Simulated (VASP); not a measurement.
GaBiO2: single point with PBE

The system is GaBiO2.

```
CELL_PARAMETERS angstrom
3.13694 0.00000 0.00000
-1.56847 2.71667 0.00000
0.00000 0.00000 7.12801
ATOMIC_POSITIONS crystal
Ga 0.00000 0.00000 0.50000
Bi 0.66667 0.33333 0.00000
O 0.66667 0.33333 0.66450
O 0.66667 0.33333 0.33550
```

The cell was generated, and may not be a known phase.

| Property | Result |
| --- | --- |
| Program | VASP 6.6.1 |
| Task | single point |
| Functional | PBE |
| Potentials or basis | VASP PAW PBE potentials, release 64 (Ga_d, Bi_d, O) |
| Cutoff | 600 eV |
| k mesh | 5 × 5 × 2 |
| Occupations | gaussian, width 0.15 eV |
| Spin | no spin polarisation |

```yaml
Pressure: 0.5 GPa
Largest_force: 0.023 eV/Å
Band_gap_on_the_k_mesh: zero (bands 20 and 21 overlap by 1.54 eV)
```

Forces on the atoms (eV/Å):
```
Ga   0.000  0.000  0.000
Bi   0.000  0.000  0.000
O    0.000  0.000  0.023
O    0.000  0.000 -0.023
```

Stress tensor (GPa, compression positive):
```
0.49 0.00 0.00
0.00 0.49 0.00
0.00 0.00 0.61
```

Levels at points of the mesh, in eV from the Fermi level:
```csv
k point,band 16,band 17,band 18,band 19,band 20,band 21,band 22,band 23,band 24,band 25
"(0.00, 0.00, 0.00)",-2.84,-2.84,-2.11,-2.11,0.11,1.17,5.85,7.86,7.86,9.72
"(0.00, 0.00, 0.50)",-2.80,-2.16,-2.16,-1.98,-1.84,2.31,4.54,7.94,7.94,9.70
```

It used 38 s of CPU time on 1 thread of Intel Xeon 8481C, on a shared host.

Caveat: the k points lie up to 0.46 Å⁻¹ apart, too coarse for converged energies and pressures of a metal; spin-orbit coupling is left out, which moves the levels of the heavy elements.
